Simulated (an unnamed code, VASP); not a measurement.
One calculation of TaHO2, two programs

```xyz
4
Lattice="2.9436 0.0000 0.0000 -1.4718 2.5492 0.0000 0.0000 0.0000 5.6014" Properties=species:S:1:pos:R:3 pbc="T T T"
Ta    0.0000    1.6995    0.0000
H     1.4718    0.8497    2.8007
O     0.0000    0.0000    1.2325
O     0.0000    0.0000    4.3689
```

Alike in both runs: functional PBE; k mesh 18 × 18 × 8; occupations gaussian, width 0.1 eV; no spin polarisation.

The unnamed code relaxed the structure, and its values are those at the end. VASP's run is a single point on that final structure, the one shown.

|  | VASP | unnamed code |
| --- | --- | --- |
| version | VASP 6.6.1 | unnamed code |
| potentials or method | VASP PAW PBE potentials, release 64 (Ta_sv_GW, H, O) | scalar-relativistic, plane waves, PAW |
| plane-wave cutoff (eV) | 700 | 420 |
| valence electrons in the cell | 26 | 26 |

|  | VASP | unnamed code | unnamed code less VASP |
| --- | --- | --- | --- |
| gap on the k mesh at the Fermi level (eV) | none | none | - |
| pressure (GPa) | 0.0 | 0.0 | +0.01 |
| rms of the force components (eV/Å) | 0.023 | 0.003 | -0.0200 |

A gap of «none» marks a metal or a gap that the smearing closes. With one functional, cell and mesh, what is left measures potentials, basis and numerics.

Spin-orbit coupling is off throughout.

How long it took:

- unnamed code: 131 s of wall time on 1 thread of an Arm Neoverse N1, started by `dft run input.yaml --threads 1 --pin off --max-ram 2560MiB --backend cpu --events-out ev --progress --plain --runs-dir out`.

Each run was timed once on a shared host, so it is rough. The unnamed code's time covers its whole relaxation, of 5 steps. The unnamed code was a development build. These times show the scale of the cost.
